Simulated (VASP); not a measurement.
# Hf3H4 (I4/mmm) in VASP: single point with PBE

Aim: the single point of Hf3H4 with PBE.

All numbers are computed with VASP 6.6.1; they aren't measurements. Logs are shortened: lines on timing, memory, paths and dates and some standing lists are left out, and cuts for length are marked.

### 1 The cell of the first run

Symmetry: I4/mmm, No. 139, tetragonal system. The conventional cell has a = 5.794 Å, b = 5.794 Å, c = 5.371 Å, α = 90.00°, β = 90.00°, γ = 90.00°. Within 2.7 Å of Hf (site symmetry mmm) lie 2 H at 2.05 Å and 2 Hf at 2.69 Å. Within 3.7 Å of Hf (site symmetry 4/mmm) lie 16 H at 2.82 to 3.55 Å and 4 Hf at 2.90 Å. H (site symmetry m2m) has 2 H at 1.20 Å within 1.6 Å.

The cell was generated, and may not be a known phase.

### 2 Single point, PBE

INCAR reads:

```
SYSTEM = Hf3H4
PREC = Accurate ; ENCUT = 500
EDIFF = 1E-6 ; ISMEAR = 0
SIGMA = 0.2 ; LREAL = .FALSE.
LASPH = .TRUE. ; NELM = 120
ALGO = Normal ; ISIF = 2
LWAVE = .FALSE. ; LCHARG = .FALSE.
GGA = PE ; NBANDS = 26
GGA_COMPAT = .FALSE.
```

KPOINTS reads:

```
regular mesh
0
G
  4 4 4
  0 0 0
```

POSCAR reads:

```
Hf3H4
1.0
   -2.8971072391      2.8971072391      2.6853971217
    2.8971072391     -2.8971072391      2.6853971217
    2.8971072391      2.8971072391     -2.6853971217
Hf H
3 4
Direct
    0.5000000000      0.0000000000      0.5000000000
    0.0000000000      0.5000000000      0.5000000000
    0.0000000000      0.0000000000      0.0000000000
    0.5000000000      0.6464260155      0.1464260155
    0.5000000000      0.3535739845      0.8535739845
    0.6464260155      0.5000000000      0.1464260155
    0.3535739845      0.5000000000      0.8535739845
```

Potentials or basis: VASP PAW PBE potentials, release 64 (Hf_pv, H).

Command:

```
> cat potpaw_PBE.64/Hf_pv/POTCAR potpaw_PBE.64/H/POTCAR > POTCAR
> mpirun -np 1 vasp_std > vasp.out
```

OUTCAR:

```text
SYSTEM = Hf3H4
   PREC = Accurate
   ENCUT = 500
   EDIFF = 1E-6
   ISMEAR = 0
   LREAL = .FALSE.
   LASPH = .TRUE.
   NELM = 120
   ISIF = 2
   GGA = PE

 ion  position               nearest neighbor table
   1  0.500  0.000  0.500-   4 2.05   5 2.05   2 2.69   2 2.69   3 2.90   3 2.90
   2  0.000  0.500  0.500-   6 2.05   7 2.05   1 2.69   1 2.69   3 2.90   3 2.90
   3  0.000  0.000  0.000-   1 2.90   2 2.90   2 2.90   1 2.90
   4  0.500  0.646  0.146-   1 2.05
   5  0.500  0.354  0.854-   1 2.05
   6  0.646  0.500  0.146-   2 2.05
   7  0.354  0.500  0.854-   2 2.05

  LATTYP: Found a body centered tetragonal cell.
 ALAT       =     5.7942144782
 C/A-ratio  =     0.9269236173

  Lattice vectors:

 A1 = (  -2.8971072391,   2.8971072391,   2.6853971217)
 A2 = (   2.8971072391,  -2.8971072391,   2.6853971217)
 A3 = (   2.8971072391,   2.8971072391,  -2.6853971217)

Analysis of symmetry for initial positions (statically):
=====================================================================
 Subroutine PRICEL returns:
 Original cell was already a primitive cell.

 Routine SETGRP: Setting up the symmetry group for a
 body centered tetragonal supercell.

 Subroutine GETGRP returns: Found 16 space group operations
 (whereof 16 operations were pure point group operations)
 out of a pool of 16 trial point group operations.

The static configuration has the point symmetry D_4h.

Analysis of symmetry for dynamics (positions and initial velocities):
=====================================================================
 Subroutine PRICEL returns:
 Original cell was already a primitive cell.

 Routine SETGRP: Setting up the symmetry group for a
 body centered tetragonal supercell.

 Subroutine GETGRP returns: Found 16 space group operations
 (whereof 16 operations were pure point group operations)
 out of a pool of 16 trial point group operations.

The dynamic configuration has the point symmetry D_4h.

 Subroutine INISYM returns: Found 16 space group operations
 (whereof 16 operations are pure point group operations),
 and found     1 'primitive' translations

----------------------------------------------------------------------------------------

                                     Primitive cell

  volume of cell :      90.1566

  direct lattice vectors                    reciprocal lattice vectors
[... 87 lines left out ...]
   EDIFFG = 0.1E-04   stopping-criterion for IOM
   NSW    =      0    number of steps for IOM
   IBRION =     -1    ionic relax: 0-MD 1-quasi-New 2-CG
   NFREE  =      0    steps in history (QN), initial steepest desc. (CG)
   ISIF   =      2    stress and relaxation
   ISYM   =      2    0-nonsym 1-usesym 2-fastsym
   POTIM  = 0.5000    time-step for ionic-motion
   TEBEG  =    0.0;   TEEND  =   0.0 temperature during run
   PSTRESS=    0.0 pullay stress
   NELECT =      34.0000    total number of electrons
   NUPDOWN=      -1.0000    fix difference up-down
   EMIN   =  10.00;   EMAX   =-10.00  energy-range for DOS
   EFERMI =   0.00;   METHOD = LEGACY
   ISMEAR =     0;   SIGMA  =   0.20  broadening in eV -4-tet -1-fermi 0-gaus
   EFERMI_NEDOS =   21; number of points for ismear=-14 and -15
   IALGO  =     38    algorithm
   IMIX   =      4    mixing-type and parameters
     AMIX     =   0.40;   BMIX     =  1.00
     AMIX_MAG =   1.60;   BMIX_MAG =  1.00
  volume/ion in A,a.u.               =      12.88        86.92
  Fermi-wavevector in a.u.,A,eV,Ry     =   1.182774  2.235120 19.033942  1.398955
  Thomas-Fermi vector in A             =   2.319022
   LORBIT       =      0    0 simple, 1 ext, 2 COOP (PROOUT), +10 PAW based schemes
   GGA     = PE    functional components
   LHFCALC =     F    Hartree Fock is set to
   AEXX    =    0.0000 exact exchange contribution
   IVDW    =     0    specifies the selected vdW correction
   LEPSILON=     F    determine dielectric tensor
   LRPA    =     F    only Hartree local field effects (RPA)
 non-spin polarized calculation
 Gauss-broadening in eV      SIGMA  =   0.20
  energy-cutoff  :      500.00
  volume of cell :       90.16
 maximum number of plane-waves:      2321
   NGX = 17   NGY = 17   NGZ = 17

 number of electron      34.0000002 magnetization

 Free energy of the ion-electron system (eV)
  ---------------------------------------------------
  ext. energy  EPLUGINS =         0.00000000
  ---------------------------------------------------
  free energy    TOTEN  =       -36.92944247 eV

  energy without entropy =      -36.86811757  energy(sigma->0) =      -36.89878002

 E-fermi :   3.5027     XC(G=0): -10.4796

 val. band max:        3.4174324913   @ k =   0.5000   0.5000   0.2500
 cond. band min:       3.5251861465   @ k =  -0.2500  -0.2500   0.2500
 fundamental gap:      0.1077536552
 Fermi energy:         3.5026808807

 k-point     1 :       0.0000    0.0000    0.0000
  band No.  band energies     occupation
      1     -27.9109      2.00000
      2     -27.7720      2.00000
      3     -27.7720      2.00000
      4     -27.6346      2.00000
      5     -26.8923      2.00000
      6     -26.8923      2.00000
[... 366 lines left out ...]
     25       7.5054      0.00000
     26       7.5145      0.00000

------------------------ aborting loop because EDIFF is reached ----------------------------------------

  FORCE on cell =-STRESS in cart. coord.  units (eV):
  Direction    XX          YY          ZZ          XY          YZ          ZX
  --------------------------------------------------------------------------------------
  -------------------------------------------------------------------------------------
  Total       -0.1065293     -0.1065293     -0.4775487      0.0000000      0.0000000      0.0000000
  in kB       -1.8931371     -1.8931371     -8.4865385      0.0000000      0.0000000      0.0000000
  external PRESSURE =      -4.0909375 kB  Pullay stress =       0.0000000 kB

 VOLUME and BASIS-vectors are now :
 -----------------------------------------------------------------------------
  energy-cutoff  :      500.00
  volume of cell :       90.16
      direct lattice vectors                 reciprocal lattice vectors
    -2.897107239  2.897107239  2.685397122     0.000000000  0.172585948  0.186192201
     2.897107239 -2.897107239  2.685397122     0.172585948  0.000000000  0.186192201
     2.897107239  2.897107239 -2.685397122     0.172585948  0.172585948  0.000000000

 POSITION                                       TOTAL-FORCE (eV/Angst)
 -----------------------------------------------------------------------------------
      0.00000      2.89711      0.00000         0.000000     -0.000000      0.000000
      2.89711      0.00000      0.00000         0.000000      0.000000     -0.000000
      0.00000      0.00000      0.00000         0.000000     -0.000000     -0.000000
      0.84842      0.00000      2.68540         0.002231      0.000000     -0.000000
      2.04868      2.89711      0.00000        -0.002231     -0.000000     -0.000000
      0.00000      0.84842      2.68540         0.000000      0.002231     -0.000000
      2.89711      2.04868      0.00000         0.000000     -0.002231     -0.000000
 -----------------------------------------------------------------------------------
    total drift:                                0.000000      0.000000     -0.000000

  FREE ENERGIE OF THE ION-ELECTRON SYSTEM (eV)
  ---------------------------------------------------
  free  energy   TOTEN  =       -36.9294424710 eV

  energy  without entropy=      -36.8681175686  energy(sigma->0) =      -36.89878002
```

stdout:

```text
POSCAR found type information on POSCAR HfH
 POSCAR found :  2 types and       7 ions
 scaLAPACK will be used
 LDA part: xc-table for (Slater+PW92), standard interpolation
 POSCAR, INCAR and KPOINTS ok, starting setup
 FFT: planning ... GRIDC
 FFT: planning ... GRID_SOFT
 FFT: planning ... GRID
 WAVECAR not read
 entering main loop
```

It used 29 s of CPU time on 1 thread of Intel Xeon 8481C, with other jobs on the host.

What came out:

```yaml
Free_energy: -36.9294 eV
Pressure: -0.4 GPa
Band_gap_on_the_k_mesh: zero (bands 17 and 18 overlap by 2.03 eV)
```

Forces on the atoms (eV/Å):
```
Hf   0.000  0.000  0.000
Hf   0.000  0.000  0.000
Hf   0.000  0.000  0.000
H    0.002  0.000  0.000
H   -0.002  0.000  0.000
H    0.000  0.002  0.000
H    0.000 -0.002  0.000
```

Stress tensor (GPa, compression positive):
```
-0.19  0.00  0.00
 0.00 -0.19  0.00
 0.00  0.00 -0.85
```

Levels at points of the mesh, in eV from the Fermi level:
```csv
k point,band 14,band 15,band 16,band 17,band 18,band 19,band 20,band 21
"(0.00, 0.00, 0.00)",-2.40,-2.00,-2.00,-1.54,-1.49,0.84,2.73,3.58
"(0.50, 0.00, 0.00)",-0.97,-0.73,-0.36,0.30,0.67,0.88,1.07,1.52
"(0.50, 0.50, 0.00)",-1.89,-1.32,-0.26,-0.14,0.55,0.63,0.98,1.11
"(0.50, 0.50, 0.50)",-2.82,-1.04,-1.04,-0.94,-0.41,0.13,0.74,2.56
```

Caveat: the k points lie up to 0.40 Å⁻¹ apart, too coarse for converged energies and pressures of a metal; spin-orbit coupling is left out, which moves the levels of the heavy elements.

The gap in the log of VASP goes by the Fermi energy; the results here count the filled bands.